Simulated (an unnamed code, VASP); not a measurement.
**One calculation of AgB4, two programs**

INCAR

```
SYSTEM = AgB4
ALGO     = Normal         ! electronic algorithm
DIPOL    = 0.5 0.5 0.500
EDIFF    = 1E-6           ! SCF threshold, eV
ENCUT    = 420            ! plane-wave cutoff, eV
GGA      = PE             ! functional
GGA_COMPAT= .FALSE.      
IDIPOL   = 3            
ISIF     = 2              ! what is computed and relaxed
ISMEAR   = 0              ! smearing method
LASPH    = .TRUE.         ! aspherical terms in the spheres
LCHARG   = .TRUE.         ! write CHGCAR
LDIPOL   = .TRUE.       
LELF     = .TRUE.         ! ELF
LREAL    = .FALSE.        ! projectors in reciprocal space
LVACPOTAV= .TRUE.       
LVHAR    = .TRUE.       
LWAVE    = .FALSE.        ! write WAVECAR
NBANDS   = 20             ! bands
NELM     = 120            ! most SCF steps
NELMDL   = -8           
PREC     = Accurate       ! precision mode
SIGMA    = 0.1            ! smearing width, eV
```

File KPOINTS:

```
k-points
0
G
  6 6 1
  0 0 0
```

POSCAR

```
AgB4
1.0
    3.0618852500      0.0000000000      0.0000000000
   -1.5309426200      2.6516704100      0.0000000000
    0.0000000000      0.0000000000     18.0000000000
Ag B
1 4
Direct
    0.0000000000      0.0000000000      0.5000000000
    0.3333333300      0.6666666700      0.4122040100
    0.6666666700      0.3333333300      0.4122040100
    0.3333333300      0.6666666700      0.5877959900
    0.6666666700      0.3333333300      0.5877959900
```

Input for the unnamed code:

```yaml
crystal:
  lattice:
    - [3.06188525, 0.0, 0.0]
    - [-1.53094262, 2.65167041, 0.0]
    - [0.0, 0.0, 18.0]
  atoms:
    - { symbol: Ag, position: [0.0, 0.0, 0.5] }
    - { symbol: B, position: [0.33333333, 0.66666667, 0.41220401] }
    - { symbol: B, position: [0.66666667, 0.33333333, 0.41220401] }
    - { symbol: B, position: [0.33333333, 0.66666667, 0.58779599] }
    - { symbol: B, position: [0.66666667, 0.33333333, 0.58779599] }
  periodic: [true, true, false]
basis:
  ecutwfc: 420
kpoints:
  mp_grid: { grid: [6, 6, 1] }
hamiltonian:
  xc: pbe
scf:
  occupations: { method: gaussian, width: 0.1 }
  lower_state_search: "off"
output:
  forces: true
  stress: true
  eigenvalues: true
```

Change from the starting cell: species swapped into a sheet of the MB2-sandwich type.

Alike in both runs: task single point; functional PBE; k mesh 6 × 6 × 1; occupations gaussian, width 0.1 eV; no spin polarisation.

|  | VASP | unnamed code |
| --- | --- | --- |
| version | VASP 6.6.1 | unnamed code |
| potentials or method | VASP PAW PBE potentials, release 64 (Ag, B), cutoff 420 eV | scalar-relativistic, plane waves, PAW |
| valence electrons in the cell | 23 | 31 |

```csv
,VASP,unnamed code,unnamed code less VASP
gap on the k mesh at the Fermi level (eV),none,none,-
rms of the force components (eV/Å),0.664,0.665,+0.0015
```

Atom by atom the forces differ by 0.001 eV/Å (rms over components). A gap of «none» marks a metal or a gap that the smearing closes. VASP's potentials hold 23 valence electrons a cell and the unnamed code's 31, so a difference there can come from the potentials and not from the codes. The unnamed code's warnings: slab cell height set.

The k mesh is coarse, so the values compare programs but aren't converged.

Cost of the runs:

|  | unnamed code | VASP |
| --- | --- | --- |
| wall time | 3.1 s | not given |
| run on | 1 thread | 1 core |
| processor | Arm Neoverse V2 | Intel Xeon Platinum 8259CL (Skylake/Cascade Lake) |
| launch command | `dft run input.yaml --threads 1 --pin off --max-ram 2048MiB --backend cpu --events-out ev --progress --plain --runs-dir out` | `mpirun -np 1 vasp_std > vasp.out` |

Each time is that of a single run on a host shared with other jobs, which can slow it. A run may also have computed things that aren't shown. The unnamed code was a development build.
